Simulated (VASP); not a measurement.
# TiSi2 (Immm) in VASP: a series of runs

Runs on TiSi2. Level: LDA. Tasks: single point.

Everything below comes from runs of VASP 6.6.1. Logs are shortened: lines on timing, memory, paths and dates and some standing lists are left out, and cuts for length are marked.

## (1) The cell of the first run

It takes space group Immm (No. 71, orthorhombic). Conventional cell: a = 2.828 Å, b = 3.278 Å, c = 8.048 Å, α = 90.00°, β = 90.00°, γ = 90.00°. Within 3.4 Å of Ti (site symmetry mmm) lie 10 Si at 2.56 to 2.66 Å and 4 Ti at 2.83 to 3.28 Å. Within 3.3 Å of Si (site symmetry mm2) lie 9 Si at 2.53 to 3.28 Å and 5 Ti at 2.56 to 2.66 Å.

## (2) Single point, LDA

Input file INCAR:

```
SYSTEM = TiSi2
PREC = Accurate ; ENCUT = 520
EDIFF = 1E-6 ; ISMEAR = 0
SIGMA = 0.15 ; LREAL = .False.
LASPH = .True. ; NELM = 60
ALGO = Normal ; ISIF = 2
LWAVE = .False. ; LCHARG = .False.
GGA = CA ; NBANDS = 17
```

Input file KPOINTS:

```
regular mesh
0
Gamma
  18 18 18
  0 0 0
```

Input file POSCAR:

```
TiSi2
1.0
   -1.4142358918      1.6390264877      4.0241028366
    1.4142358918     -1.6390264877      4.0241028366
    1.4142358918      1.6390264877     -4.0241028366
Ti Si
1 2
Direct
    0.0000000000      0.0000000000      0.0000000000
    0.3309289791      0.3309289791      0.0000000000
    0.6690710209      0.6690710209      0.0000000000
```

Potentials or basis: VASP PAW LDA potentials, release 64 (Ti_sv, Si).

Launch:

```console
$ cat potpaw_LDA.64/Ti_sv/POTCAR potpaw_LDA.64/Si/POTCAR > POTCAR
$ mpirun -np 1 vasp_std > vasp.out
```

OUTCAR:

```text
SYSTEM = TiSi2
   PREC = Accurate
   ENCUT = 520
   EDIFF = 1E-6
   ISMEAR = 0
   LREAL = .False.
   LASPH = .True.
   NELM = 60
   ISIF = 2
   GGA = CA

 ion  position               nearest neighbor table
   1  0.000  0.000  0.000-   3 2.56   3 2.56   3 2.56   2 2.56   3 2.56   2 2.56   2 2.56   2 2.56
                             2 2.66   3 2.66
   2  0.331  0.331  0.000-   3 2.53   3 2.53   3 2.53   3 2.53   1 2.56   1 2.56   1 2.56   1 2.56
                             1 2.66   3 2.72
   3  0.669  0.669  0.000-   2 2.53   2 2.53   2 2.53   2 2.53   1 2.56   1 2.56   1 2.56   1 2.56
                             1 2.66   2 2.72

  LATTYP: Found a body centered orthorhombic cell.
 ALAT       =     2.8284717836
 B/A-ratio  =     1.1589484450
 C/A-ratio  =     2.8454254767

  Lattice vectors:

 A1 = (  -1.4142358918,   1.6390264877,   4.0241028366)
 A2 = (   1.4142358918,  -1.6390264877,   4.0241028366)
 A3 = (   1.4142358918,   1.6390264877,  -4.0241028366)

Analysis of symmetry for initial positions (statically):
=====================================================================
 Subroutine PRICEL returns:
 Original cell was already a primitive cell.

 Routine SETGRP: Setting up the symmetry group for a
 body centered orthorhombic supercell.

 Subroutine GETGRP returns: Found  8 space group operations
 (whereof  8 operations were pure point group operations)
 out of a pool of  8 trial point group operations.

The static configuration has the point symmetry D_2h.

Analysis of symmetry for dynamics (positions and initial velocities):
=====================================================================
 Subroutine PRICEL returns:
 Original cell was already a primitive cell.

 Routine SETGRP: Setting up the symmetry group for a
 body centered orthorhombic supercell.

 Subroutine GETGRP returns: Found  8 space group operations
 (whereof  8 operations were pure point group operations)
 out of a pool of  8 trial point group operations.

The dynamic configuration has the point symmetry D_2h.

 Subroutine INISYM returns: Found  8 space group operations
 (whereof  8 operations are pure point group operations),
 and found     1 'primitive' translations

----------------------------------------------------------------------------------------

                                     Primitive cell

  volume of cell :      37.3110

  direct lattice vectors                    reciprocal lattice vectors
    -1.414235892  1.639026488  4.024102837     0.000000000  0.305059133  0.124251298
     1.414235892 -1.639026488  4.024102837     0.353547808  0.000000000  0.124251298
     1.414235892  1.639026488 -4.024102837     0.353547808  0.305059133  0.000000000

  length of vectors
     4.569450145  4.569450145  4.569450145     0.329392562  0.374745831  0.466965874

  position of ions in fractional coordinates (direct lattice)
     0.000000000  0.000000000  0.000000000
     0.330928979  0.330928979  0.000000000
     0.669071021  0.669071021  0.000000000

  ion indices of the primitive-cell ions
   primitive index   ion index
                 1           1
                 2           2
                 3           3

----------------------------------------------------------------------------------------

 KPOINTS: regular mesh

Automatic generation of k-mesh.
 Grid dimensions read from file:
 generate k-points for:   18   18   18

 Generating k-lattice:

  Cartesian coordinates                     Fractional coordinates (reciprocal lattice)
     0.000000000  0.016947730  0.006902850     0.055555556  0.000000000  0.000000000
     0.019641545  0.000000000  0.006902850     0.000000000  0.055555556 -0.000000000
     0.019641545  0.016947730  0.000000000     0.000000000 -0.000000000  0.055555556

  Length of vectors
     0.018299587  0.020819213  0.025942549

  Shift w.r.t. Gamma in fractional coordinates (k-lattice)
     0.000000000  0.000000000  0.000000000

 Subroutine IBZKPT returns following result:
 ===========================================

 Found    865 irreducible k-points:

 Following reciprocal coordinates:
            Coordinates               Weight
  0.000000  0.000000  0.000000      1.000000
  0.055556 -0.000000  0.000000      4.000000
  0.111111 -0.000000  0.000000      4.000000
  0.166667 -0.000000  0.000000      4.000000
  0.222222 -0.000000  0.000000      4.000000
  0.277778  0.000000  0.000000      4.000000
[... 16 lines left out ...]
 -0.333333  0.055556 -0.000000      8.000000
 -0.277778  0.055556  0.000000      8.000000
 [... further k-points ...]
   k-points           NKPTS =    865   k-points in BZ     NKDIM =    865   number of bands    NBANDS=     17
   number of dos      NEDOS =    301   number of ions     NIONS =      3
   total plane-waves  NPLWV =  46656
   dimension x,y,z NGX =    36 NGY =   36 NGZ =   36
   dimension x,y,z NGXF=    72 NGYF=   72 NGZF=   72
   ions per type =               1   2
   NGX,Y,Z   is equivalent  to a cutoff of  13.10, 13.10, 13.10 a.u.
   NGXF,Y,Z  is equivalent  to a cutoff of  26.20, 26.20, 26.20 a.u.
 SYSTEM =  TiSi2
   PREC   = accura    normal or accurate (medium, high low for compatibility)
   ISTART =      0    job   : 0-new  1-cont  2-samecut
   ICHARG =      2    charge: 1-file 2-atom 10-const
   ISPIN  =      1    spin polarized calculation?
   LNONCOLLINEAR =      F non collinear calculations
   LSORBIT =      F    spin-orbit coupling
   LASPH  =      T    aspherical Exc in radial PAW
   ENCUT  =  520.0 eV  38.22 Ry    6.18 a.u.   8.50  8.50  8.50*2*pi/ulx,y,z
   NELM   =     60;   NELMIN=  2; NELMDL= -5     # of ELM steps
   EDIFF  = 0.1E-05   stopping-criterion for ELM
   LREAL  =      F    real-space projection
   EDIFFG = 0.1E-04   stopping-criterion for IOM
   NSW    =      0    number of steps for IOM
   IBRION =     -1    ionic relax: 0-MD 1-quasi-New 2-CG
   NFREE  =      0    steps in history (QN), initial steepest desc. (CG)
   ISIF   =      2    stress and relaxation
   ISYM   =      2    0-nonsym 1-usesym 2-fastsym
   POTIM  = 0.5000    time-step for ionic-motion
   TEBEG  =    0.0;   TEEND  =   0.0 temperature during run
   PSTRESS=    0.0 pullay stress
   NELECT =      20.0000    total number of electrons
   NUPDOWN=      -1.0000    fix difference up-down
   EMIN   =  10.00;   EMAX   =-10.00  energy-range for DOS
   EFERMI =   0.00;   METHOD = LEGACY
   ISMEAR =     0;   SIGMA  =   0.15  broadening in eV -4-tet -1-fermi 0-gaus
   EFERMI_NEDOS =   21; number of points for ismear=-14 and -15
   IALGO  =     38    algorithm
   IMIX   =      4    mixing-type and parameters
     AMIX     =   0.40;   BMIX     =  1.00
     AMIX_MAG =   1.60;   BMIX_MAG =  1.00
  volume/ion in A,a.u.               =      12.44        83.93
  Fermi-wavevector in a.u.,A,eV,Ry     =   1.329860  2.513071 24.062273  1.768527
  Thomas-Fermi vector in A             =   2.458990
   LORBIT       =      0    0 simple, 1 ext, 2 COOP (PROOUT), +10 PAW based schemes
   GGA     = CA    functional components
   LHFCALC =     F    Hartree Fock is set to
   AEXX    =    0.0000 exact exchange contribution
   IVDW    =     0    specifies the selected vdW correction
   LEPSILON=     F    determine dielectric tensor
   LRPA    =     F    only Hartree local field effects (RPA)
 non-spin polarized calculation
 Gauss-broadening in eV      SIGMA  =   0.15
  energy-cutoff  :      520.00
  volume of cell :       37.31
 maximum number of plane-waves:      1022
 NGX is ok and might be reduce to    36

 number of electron      19.9999999 magnetization

 Free energy of the ion-electron system (eV)
  ---------------------------------------------------
  ext. energy  EPLUGINS =         0.00000000
  ---------------------------------------------------
  free energy    TOTEN  =       -21.80419414 eV

  energy without entropy =      -21.79040402  energy(sigma->0) =      -21.79729908

 E-fermi :  11.5184     XC(G=0): -12.4338

 val. band max:       11.5178353495   @ k =  -0.1667   0.1667   0.1111
 cond. band min:      11.5209293259   @ k =   0.3889   0.2778   0.0000
 fundamental gap:      0.0030939764
 Fermi energy:        11.5183669942

 k-point     1 :       0.0000    0.0000    0.0000
  band No.  band energies     occupation
      1     -43.6167      2.00000
      2     -20.3882      2.00000
      3     -20.3462      2.00000
      4     -20.0159      2.00000
      5      -1.7921      2.00000
      6       6.2882      2.00000
[... 9 lines left out ...]
     16      17.8795      0.00000
     17      17.8798      0.00000

 k-point     2 :       0.0556   -0.0000    0.0000
  band No.  band energies     occupation
      1     -43.6163      2.00000
      2     -20.3878      2.00000
      3     -20.3514      2.00000
      4     -20.0155      2.00000
      5      -1.7414      2.00000
      6       6.2301      2.00000
[... 9 lines left out ...]
     16      17.8114      0.00000
     17      17.9611      0.00000

 k-point     3 :       0.1111   -0.0000    0.0000
  band No.  band energies     occupation
      1     -43.6152      2.00000
      2     -20.3868      2.00000
      3     -20.3664      2.00000
      4     -20.0145      2.00000
      5      -1.5900      2.00000
      6       6.0595      2.00000
[... 9 lines left out ...]
     16      17.7060      0.00000
     17      18.2127      0.00000

 k-point     4 :       0.1667   -0.0000    0.0000
  band No.  band energies     occupation
      1     -43.6134      2.00000
      2     -20.3898      2.00000
      3     -20.3846      2.00000
      4     -20.0129      2.00000
      5      -1.3411      2.00000
      6       5.7650      2.00000
[... 9 lines left out ...]
     16      17.7900      0.00000
     17      18.6587      0.00000
[... 343 lines left out ...]
      1     -43.6032      2.00000
      2     -20.4948      2.00000
      3     -20.3741      2.00000
      4     -20.0215      2.00000
      5       0.5011      2.00000
      6       3.4106      2.00000
[... 9 lines left out ...]
     16      19.0305      0.00000
     17      20.6266      0.00000

 k-point    23 :      -0.3333    0.0556   -0.0000
  band No.  band energies     occupation
      1     -43.6049      2.00000
      2     -20.4724      2.00000
      3     -20.3757      2.00000
      4     -20.0231      2.00000
      5      -0.0695      2.00000
      6       4.1581      2.00000
[... 9 lines left out ...]
     16      19.5235      0.00000
     17      20.3626      0.00000

 k-point    24 :      -0.2778    0.0556    0.0000
  band No.  band energies     occupation
      1     -43.6071      2.00000
      2     -20.4448      2.00000
      3     -20.3777      2.00000
      4     -20.0252      2.00000
      5      -0.5683      2.00000
      6       4.8918      2.00000
[... 9 lines left out ...]
     16      19.7773      0.00000
     17      19.9804      0.00000

 [... further k-points ...]

------------------------ aborting loop because EDIFF is reached ----------------------------------------

  FORCE on cell =-STRESS in cart. coord.  units (eV):
  Direction    XX          YY          ZZ          XY          YZ          ZX
  --------------------------------------------------------------------------------------
  -------------------------------------------------------------------------------------
  Total        3.3315690      3.7802385      3.8292898      0.0000000      0.0000000      0.0000000
  in kB      143.0614094    162.3277986    164.4341173      0.0000000      0.0000000      0.0000000
  external PRESSURE =     156.6077751 kB  Pullay stress =       0.0000000 kB

 VOLUME and BASIS-vectors are now :
 -----------------------------------------------------------------------------
  energy-cutoff  :      520.00
  volume of cell :       37.31
      direct lattice vectors                 reciprocal lattice vectors
    -1.414235892  1.639026488  4.024102837     0.000000000  0.305059133  0.124251298
     1.414235892 -1.639026488  4.024102837     0.353547808  0.000000000  0.124251298
     1.414235892  1.639026488 -4.024102837     0.353547808  0.305059133  0.000000000

 POSITION                                       TOTAL-FORCE (eV/Angst)
 -----------------------------------------------------------------------------------
      0.00000      0.00000      0.00000         0.000000     -0.000000      0.000000
      0.00000      0.00000      2.66338        -0.000000      0.000000     -0.082696
      0.00000      0.00000      5.38482        -0.000000      0.000000      0.082696
 -----------------------------------------------------------------------------------
    total drift:                                0.000000     -0.000000      0.000000

  FREE ENERGIE OF THE ION-ELECTRON SYSTEM (eV)
  ---------------------------------------------------
  free  energy   TOTEN  =       -21.8041941449 eV

  energy  without entropy=      -21.7904040215  energy(sigma->0) =      -21.79729908
```

Wall time 22 min (1 thread of AMD EPYC 7R43 (Zen 3), shared host); peak memory 0.56 GiB.

What came out:

| Item | Value |
| --- | --- |
| Free energy | -21.8042 eV |
| Pressure | 15.7 GPa |
| Largest force | 0.083 eV/Å |
| Band gap on the k mesh | zero (bands 10 and 11 overlap by 2.67 eV) |

Forces in eV/Å, atoms in the order of the input:
```
Ti   0.000  0.000  0.000
Si   0.000  0.000 -0.083
Si   0.000  0.000  0.083
```

Stress tensor (GPa, compression positive):
```
14.31  0.00  0.00
 0.00 16.23  0.00
 0.00  0.00 16.44
```

Levels at points of the mesh, in eV from the Fermi level:
```csv
k point,band 7,band 8,band 9,band 10,band 11,band 12,band 13,band 14
"(0.00, 0.00, 0.00)",-3.87,-2.30,-0.81,0.87,2.39,2.76,3.66,4.50
"(0.50, 0.00, 0.00)",-4.51,-3.89,-0.79,1.03,2.30,3.04,4.29,4.50
"(0.00, 0.50, 0.00)",-3.72,-3.59,-1.09,-0.55,1.03,3.17,4.06,4.58
"(0.50, 0.50, 0.00)",-5.39,-4.42,-3.12,-1.52,-0.49,3.44,3.45,3.61
"(0.50, 0.50, 0.50)",-1.53,-1.18,-0.47,0.52,2.26,2.83,2.88,4.40
```

Caveat: the cell stands under pressure.

## (3) Single point, LDA (atoms shifted along a free coordinate)

Input file INCAR:

```
PREC = Accurate ; ENCUT = 520
EDIFF = 1E-6 ; ISMEAR = 0
SIGMA = 0.15 ; LREAL = F
LASPH = T ; NELM = 100
ALGO = Normal ; ISIF = 2
LWAVE = F ; LCHARG = F
NBANDS = 17
```

Input file KPOINTS:

```
regular mesh
0
Gamma
  18 18 18
```

Input file POSCAR:

```
TiSi2
1.0
   -1.4277517468      1.6546906668      4.0625611948
    1.4277517468     -1.6546906668      4.0625611948
    1.4277517468      1.6546906668     -4.0625611948
Ti Si
1 2
Direct
    0.0000000000      0.0000000000      0.0000000000
    0.3248867003      0.3248867003      0.0000000000
    0.6751132997      0.6751132997      0.0000000000
```

Potentials or basis: VASP PAW LDA potentials, release 64 (Ti_sv, Si).

Launch:

```console
$ cat potpaw_LDA.64/Ti_sv/POTCAR potpaw_LDA.64/Si/POTCAR > POTCAR
$ mpirun -np 1 vasp_std > vasp.out
```

It took 22 min on 1 thread of AMD EPYC 7R43 (Zen 3), shared host; peak memory 0.57 GiB.

It converged, with:

* Free energy: -21.8661 eV
* Pressure: 9.8 GPa
* Largest force: 0.538 eV/Å
* Band gap on the k mesh: zero (bands 10 and 11 overlap by 2.49 eV)

Forces in eV/Å, atoms in the order of the input:
```
Ti   0.000  0.000  0.000
Si   0.000  0.000  0.538
Si   0.000  0.000 -0.538
```

Stress tensor (GPa, compression positive):
```
 9.43  0.00  0.00
 0.00  8.65  0.00
 0.00  0.00 11.33
```

Levels at points of the mesh, in eV from the Fermi level:
| k point | band 8 | band 9 | band 10 | band 11 | band 12 | band 13 |
| --- | --- | --- | --- | --- | --- | --- |
| (0.00, 0.00, 0.00) | -2.46 | -0.71 | 0.69 | 2.07 | 2.68 | 3.77 |
| (0.50, 0.00, 0.00) | -3.80 | -0.79 | 1.08 | 2.18 | 2.93 | 4.08 |
| (0.00, 0.50, 0.00) | -3.42 | -0.96 | -0.57 | 0.96 | 2.78 | 3.80 |
| (0.50, 0.50, 0.00) | -4.70 | -3.18 | -1.43 | -0.33 | 3.03 | 3.29 |
| (0.50, 0.50, 0.50) | -1.45 | -0.59 | 0.52 | 2.16 | 2.55 | 2.76 |

Caveat: the cell differs from its parent crystal (atoms shifted along a free coordinate); the cell stands under pressure.
